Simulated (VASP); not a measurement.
# Ag2PdS2 (P-3m1) in VASP: notebook, part 2 of 2

VASP 6.6.1. Earlier steps stand in the parts before.

## (4) Relaxation of cell and atoms, PBE

This run uses another cell than the first one, of 20.65 Å³/atom.

The input, INCAR:

```
PREC     = Accurate       # precision mode
ENCUT    = 500            # plane-wave cutoff, eV
EDIFF    = 1E-7           # SCF threshold, eV
ISMEAR   = 0              # smearing method
SIGMA    = 0.15           # smearing width, eV
LREAL    = False          # projectors in reciprocal space
LASPH    = True           # aspherical terms in the spheres
NELM     = 120            # most SCF steps
ALGO     = Normal         # electronic algorithm
ISIF     = 3              # what is computed and relaxed
LWAVE    = False          # write WAVECAR
LCHARG   = False          # write CHGCAR
GGA      = PE             # functional
IBRION   = 2              # ionic algorithm
NSW      = 36             # ionic steps
EDIFFG   = -0.08          # ionic threshold
GGA_COMPAT= False        
NELMIN   = 4
```

The input, KPOINTS:

```
regular mesh
0
Gamma
  3 3 2
```

The input, POSCAR:

```
Ag2PdS2
1.0
    4.1705456800      0.0000000000      0.0000000000
   -2.0852728400      3.6117985100      0.0000000000
    0.0000000000      0.0000000000      6.8553044300
Ag Pd S
2 1 2
Direct
    0.3333333300      0.6666666700      0.6381059900
    0.6666666700      0.3333333300      0.3618940100
    0.0000000000      0.0000000000      0.0000000000
    0.6666666700      0.3333333300      0.7594721300
    0.3333333300      0.6666666700      0.2405278700
```

Potentials or basis: VASP PAW PBE potentials, release 64 (Ag, Pd, S).

Started as:

```console
$ cat potpaw_PBE.64/Ag/POTCAR potpaw_PBE.64/Pd/POTCAR potpaw_PBE.64/S/POTCAR > POTCAR
$ mpirun -np 1 vasp_std > vasp.out
```

OUTCAR:

```text
PREC = Accurate
   ENCUT = 500
   EDIFF = 1E-7
   ISMEAR = 0
   LREAL = False
   LASPH = True
   NELM = 120
   ISIF = 3
   GGA = PE
   IBRION = 2
   NSW = 36
   EDIFFG = -0.08
   NELMIN = 4

 ion  position               nearest neighbor table
   1  0.333  0.667  0.638-   4 2.55   4 2.55   4 2.55   5 2.73   2 3.06   2 3.06   2 3.06   3 3.46
                             3 3.46   3 3.46
   2  0.667  0.333  0.362-   5 2.55   5 2.55   5 2.55   4 2.73   1 3.06   1 3.06   1 3.06   3 3.46
                             3 3.46   3 3.46
   3  0.000  0.000  0.000-   4 2.92   5 2.92   4 2.92   5 2.92   4 2.92   5 2.92   1 3.46   2 3.46
                             1 3.46   2 3.46   2 3.46   1 3.46
   4  0.667  0.333  0.759-   1 2.55   1 2.55   1 2.55   2 2.73   3 2.92   3 2.92   3 2.92
   5  0.333  0.667  0.241-   2 2.55   2 2.55   2 2.55   1 2.73   3 2.92   3 2.92   3 2.92

  LATTYP: Found a hexagonal cell.
 ALAT       =     4.1705456800
 C/A-ratio  =     1.6437427991

  Lattice vectors:

 A1 = (   4.1705456800,   0.0000000000,   0.0000000000)
 A2 = (  -2.0852728400,   3.6117985100,   0.0000000000)
 A3 = (   0.0000000000,   0.0000000000,   6.8553044300)

Analysis of symmetry for initial positions (statically):
=====================================================================
 Subroutine PRICEL returns:
 Original cell was already a primitive cell.

 Routine SETGRP: Setting up the symmetry group for a
 hexagonal supercell.

 Subroutine GETGRP returns: Found 12 space group operations
 (whereof 12 operations were pure point group operations)
 out of a pool of 24 trial point group operations.

The static configuration has the point symmetry D_3d.

Analysis of symmetry for dynamics (positions and initial velocities):
=====================================================================
 Subroutine PRICEL returns:
 Original cell was already a primitive cell.

 Routine SETGRP: Setting up the symmetry group for a
 hexagonal supercell.

 Subroutine GETGRP returns: Found 12 space group operations
 (whereof 12 operations were pure point group operations)
 out of a pool of 24 trial point group operations.

The dynamic configuration has the point symmetry D_3d.

 Subroutine INISYM returns: Found 12 space group operations
 (whereof 12 operations are pure point group operations),
 and found     1 'primitive' translations

----------------------------------------------------------------------------------------

                                     Primitive cell

  volume of cell :     103.2626

  direct lattice vectors                    reciprocal lattice vectors
     4.170545680  0.000000000  0.000000000     0.239776777  0.138435186  0.000000000
    -2.085272840  3.611798510  0.000000000     0.000000000  0.276870373  0.000000000
     0.000000000  0.000000000  6.855304430     0.000000000  0.000000000  0.145872442

  length of vectors
     4.170545680  4.170545683  6.855304430     0.276870373  0.276870373  0.145872442

  position of ions in fractional coordinates (direct lattice)
     0.333333330  0.666666670  0.638105990
     0.666666670  0.333333330  0.361894010
     0.000000000  0.000000000  0.000000000
     0.666666670  0.333333330  0.759472130
     0.333333330  0.666666670  0.240527870

  ion indices of the primitive-cell ions
[... 33 lines left out ...]
 Following reciprocal coordinates:
            Coordinates               Weight
  0.000000  0.000000  0.000000      1.000000
  0.333333  0.000000  0.000000      6.000000
  0.333333  0.333333  0.000000      2.000000
  0.000000  0.000000  0.500000      1.000000
  0.333333  0.000000  0.500000      6.000000
  0.333333  0.333333  0.500000      2.000000
   k-points           NKPTS =      6   k-points in BZ     NKDIM =      6   number of bands    NBANDS=     26
   number of dos      NEDOS =    301   number of ions     NIONS =      5
   total plane-waves  NPLWV =  45000
   dimension x,y,z NGX =    30 NGY =   30 NGZ =   50
   dimension x,y,z NGXF=    60 NGYF=   60 NGZF=  100
   ions per type =               2   1   2
   NGX,Y,Z   is equivalent  to a cutoff of  11.96, 11.96, 12.13 a.u.
   NGXF,Y,Z  is equivalent  to a cutoff of  23.92, 23.92, 24.25 a.u.
 SYSTEM =  unknown system
   PREC   = accura    normal or accurate (medium, high low for compatibility)
   ISTART =      0    job   : 0-new  1-cont  2-samecut
   ICHARG =      2    charge: 1-file 2-atom 10-const
   ISPIN  =      1    spin polarized calculation?
   LNONCOLLINEAR =      F non collinear calculations
   LSORBIT =      F    spin-orbit coupling
   LASPH  =      T    aspherical Exc in radial PAW
   ENCUT  =  500.0 eV  36.75 Ry    6.06 a.u.   7.60  7.60 12.50*2*pi/ulx,y,z
   NELM   =    120;   NELMIN=  4; NELMDL= -5     # of ELM steps
   EDIFF  = 0.1E-06   stopping-criterion for ELM
   LREAL  =      F    real-space projection
   EDIFFG = -.8E-01   stopping-criterion for IOM
   NSW    =     36    number of steps for IOM
   IBRION =      2    ionic relax: 0-MD 1-quasi-New 2-CG
   NFREE  =      1    steps in history (QN), initial steepest desc. (CG)
   ISIF   =      3    stress and relaxation
   ISYM   =      2    0-nonsym 1-usesym 2-fastsym
   POTIM  = 0.5000    time-step for ionic-motion
   TEBEG  =    0.0;   TEEND  =   0.0 temperature during run
   PSTRESS=    0.0 pullay stress
   NELECT =      44.0000    total number of electrons
   NUPDOWN=      -1.0000    fix difference up-down
   EMIN   =  10.00;   EMAX   =-10.00  energy-range for DOS
   EFERMI =   0.00;   METHOD = LEGACY
   ISMEAR =     0;   SIGMA  =   0.15  broadening in eV -4-tet -1-fermi 0-gaus
   EFERMI_NEDOS =   21; number of points for ismear=-14 and -15
   IALGO  =     38    algorithm
   IMIX   =      4    mixing-type and parameters
     AMIX     =   0.40;   BMIX     =  1.00
     AMIX_MAG =   1.60;   BMIX_MAG =  1.00
  volume/ion in A,a.u.               =      20.65       139.37
  Fermi-wavevector in a.u.,A,eV,Ry     =   1.231907  2.327967 20.648140  1.517595
  Thomas-Fermi vector in A             =   2.366698
   LORBIT       =      0    0 simple, 1 ext, 2 COOP (PROOUT), +10 PAW based schemes
   GGA     = PE    functional components
   LHFCALC =     F    Hartree Fock is set to
   AEXX    =    0.0000 exact exchange contribution
   IVDW    =     0    specifies the selected vdW correction
   LEPSILON=     F    determine dielectric tensor
   LRPA    =     F    only Hartree local field effects (RPA)
 conjugate gradient relaxation of ions
 non-spin polarized calculation
 Gauss-broadening in eV      SIGMA  =   0.15
  energy-cutoff  :      500.00
  volume of cell :      103.26
 maximum number of plane-waves:      2634
 NGX is ok and might be reduce to    30

--------------------------------------- Ionic step        1  -------------------------------------------

 number of electron      43.9999985 magnetization

 Free energy of the ion-electron system (eV)
  ---------------------------------------------------
  ext. energy  EPLUGINS =         0.00000000
  ---------------------------------------------------
  free energy    TOTEN  =       -17.83492627 eV

  energy without entropy =      -17.75923823  energy(sigma->0) =      -17.79708225

------------------------ aborting loop because EDIFF is reached ----------------------------------------

  FORCE on cell =-STRESS in cart. coord.  units (eV):
  Direction    XX          YY          ZZ          XY          YZ          ZX
  --------------------------------------------------------------------------------------
  -------------------------------------------------------------------------------------
  Total       -2.4552560     -2.4552560     -3.8693161      0.0000000      0.0000000     -0.0000000
  in kB      -38.0946707    -38.0946708    -60.0346045      0.0000000      0.0000000     -0.0000000
  external PRESSURE =     -45.4079820 kB  Pullay stress =       0.0000000 kB
[... 98 lines left out ...]
  FREE ENERGIE OF THE ION-ELECTRON SYSTEM (eV)
  ---------------------------------------------------
  free  energy   TOTEN  =       -18.2004165729 eV

  energy  without entropy=      -18.1258884092  energy(sigma->0) =      -18.16315249

[... ionic steps 4 to 26 ...]

--------------------------------------- Ionic step       27  -------------------------------------------

 number of electron      44.0000013 magnetization

------------------------ aborting loop because EDIFF is reached ----------------------------------------
[... 73 lines left out ...]
--------------------------------------- Ionic step       29  -------------------------------------------

 number of electron      44.0000013 magnetization

 Free energy of the ion-electron system (eV)
  ---------------------------------------------------
  ext. energy  EPLUGINS =         0.00000000
  ---------------------------------------------------
  free energy    TOTEN  =       -19.21294191 eV

  energy without entropy =      -19.19441116  energy(sigma->0) =      -19.20367653

 E-fermi :   6.7629     XC(G=0): -11.0735

 val. band max:        6.6367318738   @ k =   0.3333   0.3333   0.0000
 cond. band min:       6.8891440383   @ k =   0.3333   0.3333   0.5000
 fundamental gap:      0.2524121644
 Fermi energy:         6.7629379354

 k-point     1 :       0.0000    0.0000    0.0000
  band No.  band energies     occupation
      1      -7.7102      2.00000
      2      -6.4815      2.00000
      3      -0.0251      2.00000
      4       1.3951      2.00000
      5       1.3951      2.00000
      6       1.8739      2.00000
[... 195 lines left out ...]
  FREE ENERGIE OF THE ION-ELECTRON SYSTEM (eV)
  ---------------------------------------------------
  free  energy   TOTEN  =       -19.2129419075 eV

  energy  without entropy=      -19.1944111590  energy(sigma->0) =      -19.20367653

 reached required accuracy - stopping structural energy minimisation
```

It took 8.4 min on 1 thread of Intel Xeon 8481C, shared host; peak memory 0.22 GiB.

What came out:

```yaml
Free_energy: -19.2129 eV
Relaxed_volume: 18.37 Å³/atom
Relaxed_cell: a = 3.482 Å, b = 3.482 Å, c = 8.749 Å, α = 90.00°, β = 90.00°, γ = 120.00°
Space_group_after_relaxing_to_0.1_Å: P-3m1 (No. 164)
Energy_gained_by_relaxing: 275.6 meV/atom
Ionic_steps: 29
Pressure_after_relaxing: 0.1 GPa
Largest_force_after_relaxing: 0.073 eV/Å
Band_gap_on_the_k_mesh: zero (bands 22 and 23 overlap by 0.25 eV)
```

Forces on the atoms (eV/Å):
```
Ag   0.000  0.000 -0.001
Ag   0.000  0.000  0.001
Pd   0.000  0.000  0.000
S    0.000  0.000 -0.073
S    0.000  0.000  0.073
```

The path:
| step | energy change (eV) | largest force (eV/Å) | pressure (GPa) | volume (Å³) |
| --- | --- | --- | --- | --- |
| 1 | 0.0000 | 1.1938 | -4.54 | 103.26 |
| 2 | -0.3021 | 1.5515 | -0.04 | 94.75 |
| 3 | -0.3655 | 1.7946 | 5.01 | 88.87 |
| 4 | -0.5368 | 1.6442 | 5.34 | 87.64 |
| 5 | -0.8383 | 0.7753 | 8.06 | 83.98 |
| 6 | -1.0311 | 0.4233 | 0.80 | 89.49 |
| 7 | -1.0395 | 0.3421 | -0.82 | 91.08 |
| 8 | -1.0541 | 0.2675 | -0.67 | 90.91 |
| 9 | -1.0837 | 0.1342 | -0.08 | 90.40 |
| 10 | -1.0643 | 0.5754 | 1.70 | 89.33 |
| 11 | -1.0898 | 0.1567 | 0.39 | 90.07 |
| 12 | -1.1026 | 0.1524 | -0.03 | 90.60 |
| 13 | -1.1290 | 0.1317 | -1.09 | 92.09 |
| 14 | -1.1442 | 0.2816 | -2.70 | 94.70 |
| 15 | -1.1477 | 0.2939 | -2.65 | 94.67 |
| 16 | -1.1578 | 0.3319 | -2.49 | 94.59 |
| 17 | -1.1761 | 0.4172 | -2.12 | 94.37 |
| 18 | -1.2018 | 0.6358 | -1.26 | 93.71 |
| 19 | -1.1897 | 1.3692 | 1.50 | 91.53 |
| 20 | -1.2110 | 0.8334 | -0.61 | 93.19 |
| 21 | -1.2153 | 1.0861 | 0.34 | 92.43 |
| 22 | -1.2398 | 1.1045 | 0.33 | 92.37 |
| 23 | -1.2449 | 1.1197 | 0.43 | 92.22 |
| 24 | -1.2855 | 0.8975 | -0.05 | 92.45 |
| 25 | -1.3563 | 0.3391 | -1.17 | 93.16 |
| 26 | -1.3304 | 0.3490 | -2.21 | 94.58 |
| 27 | -1.3675 | 0.0961 | -1.78 | 93.75 |
| 28 | -1.3682 | 0.1051 | -1.68 | 93.64 |
| 29 | -1.3780 | 0.0734 | 0.14 | 91.87 |

Final structure:
```
CELL_PARAMETERS angstrom
3.48206 0.00000 0.00000
-1.74103 3.01555 0.00000
0.00000 0.00000 8.74896
ATOMIC_POSITIONS crystal
Ag 0.33333 0.66667 0.61382
Ag 0.66667 0.33333 0.38618
Pd 0.00000 0.00000 0.00000
S 0.66667 0.33333 0.84475
S 0.33333 0.66667 0.15525
```

Levels at points of the mesh, in eV from the Fermi level:
| k point | band 20 | band 21 | band 22 | band 23 | band 24 | band 25 |
| --- | --- | --- | --- | --- | --- | --- |
| (0.00, 0.00, 0.00) | -1.60 | -0.86 | -0.86 | 1.47 | 1.47 | 4.12 |
| (0.00, 0.00, 0.50) | -1.16 | -0.81 | -0.81 | 1.46 | 1.46 | 2.76 |

Caveat: the k points lie up to 0.69 Å⁻¹ apart in the final cell; a cell axis changed by over 15 % at a fixed basis, so the end point is rough; the relaxation stopped at a loose force limit of 0.08 eV/Å, so its end isn't a converged minimum.

## (5) Single point, PBE

This run uses another cell than the first one, of 19.57 Å³/atom.

The input, INCAR:

```
ALGO = Normal ; EDIFF = 1E-6
ENCUT = 500 ; GGA = PE
GGA_COMPAT = F ; ISIF = 2
ISMEAR = 0 ; LASPH = T
LCHARG = F ; LREAL = F
LWAVE = F ; NBANDS = 30
NELM = 120 ; PREC = Accurate
SIGMA = 0.15
```

The input, KPOINTS:

```
k-points
0
Gamma
  4 4 2
```

The input, POSCAR:

```
Ag2PdS2
1.0
    3.4951157634      0.0000000000      0.0000000000
   -1.7475578817      3.0268590403      0.0000000000
    0.0000000000      0.0000000000      9.2478410627
Ag Pd S
2 1 2
Direct
    0.3333333333      0.6666666667      0.1516094401
    0.3333333333      0.6666666667      0.8551845303
    0.3333333333      0.6666666667      0.5034016772
    0.0000000000      0.0000000000      0.6546132355
    0.6666666667      0.3333333333      0.3521854370
```

Started as:

```console
$ cat potpaw_PBE.64/Ag/POTCAR potpaw_PBE.64/Pd/POTCAR potpaw_PBE.64/S/POTCAR > POTCAR
$ mpirun -np 1 vasp_std > vasp.out
```

Run time: 31 s. Hardware: 1 thread of Intel Xeon 8481C, shared host; peak memory 0.23 GiB.

Results (log left out):

```yaml
Free_energy: -18.4723 eV
Pressure: -0.2 GPa
Largest_force: 0.031 eV/Å
Band_gap_on_the_k_mesh: zero (bands 22 and 23 overlap by 0.55 eV)
```

Forces on the atoms (eV/Å):
```
Ag   0.000  0.000  0.025
Ag   0.000  0.000 -0.025
Pd   0.000  0.000  0.000
S    0.000  0.000 -0.031
S    0.000  0.000  0.031
```

Stress tensor (GPa, compression positive):
```
-0.34  0.00  0.00
 0.00 -0.34  0.00
 0.00  0.00  0.21
```

Levels at points of the mesh, in eV from the Fermi level:
| k point | band 18 | band 19 | band 20 | band 21 | band 22 | band 23 | band 24 | band 25 | band 26 | band 27 |
| --- | --- | --- | --- | --- | --- | --- | --- | --- | --- | --- |
| (0.00, 0.00, 0.00) | -3.11 | -2.84 | -1.57 | -0.83 | -0.83 | 1.30 | 1.30 | 3.08 | 4.72 | 5.30 |
| (0.50, 0.00, 0.00) | -2.67 | -2.64 | -2.07 | -2.04 | 0.21 | 1.03 | 1.40 | 2.55 | 3.37 | 3.55 |
| (0.00, 0.00, 0.50) | -3.22 | -2.07 | -1.20 | -0.78 | -0.78 | 1.28 | 1.28 | 1.87 | 4.89 | 7.08 |
| (0.50, 0.00, 0.50) | -2.64 | -2.15 | -2.02 | -1.85 | 0.43 | 0.80 | 0.92 | 1.85 | 4.34 | 4.84 |

Caveat: the k points lie up to 0.52 Å⁻¹ apart, too coarse for converged energies and pressures of a metal.

## (6) Summary

```tsv
task	cell	k mesh	smearing	gap on the mesh (eV)	pressure (GPa)	largest force (eV/Å)
single point	a = 3.479, b = 3.479, c = 8.772 Å, angles 90.0, 90.0, 120.0°, 5 atoms, atomic positions A	3 × 3 × 2	gaussian 0.15 eV	none	-0.1	0.05
single point	a = 3.479, b = 3.479, c = 8.772 Å, angles 90.0, 90.0, 120.0°, 5 atoms, atomic positions A	6 × 6 × 2	gaussian 0.1 eV	none	0.4	0.11
relaxation of cell and atoms	relaxed from a = 4.171, b = 4.171, c = 6.855 Å, angles 90.0, 90.0, 120.0°, 5 atoms, atomic positions B	3 × 3 × 2	gaussian 0.15 eV	none	0.1	0.07
single point	a = 3.495, b = 3.495, c = 9.248 Å, angles 90.0, 90.0, 120.0°, 5 atoms, atomic positions C	4 × 4 × 2	gaussian 0.15 eV	none	-0.2	0.03
```

Alike in all rows: level PBE; potentials or basis VASP PAW PBE potentials, release 64 (Ag, Pd, S); no spin polarisation; cutoff (eV) 500.

Caveats: some runs use coarse meshes; a cell axis changed by over 15 % at a fixed basis, so the end point is rough (at least some runs); the relaxation stopped at a loose force limit of 0.08 eV/Å, so its end isn't a converged minimum (at least some runs).

Total energies depend on the potentials used, so only differences within one code and one set of settings carry meaning.

The gap in the log of VASP goes by the Fermi energy; the results here count the filled bands.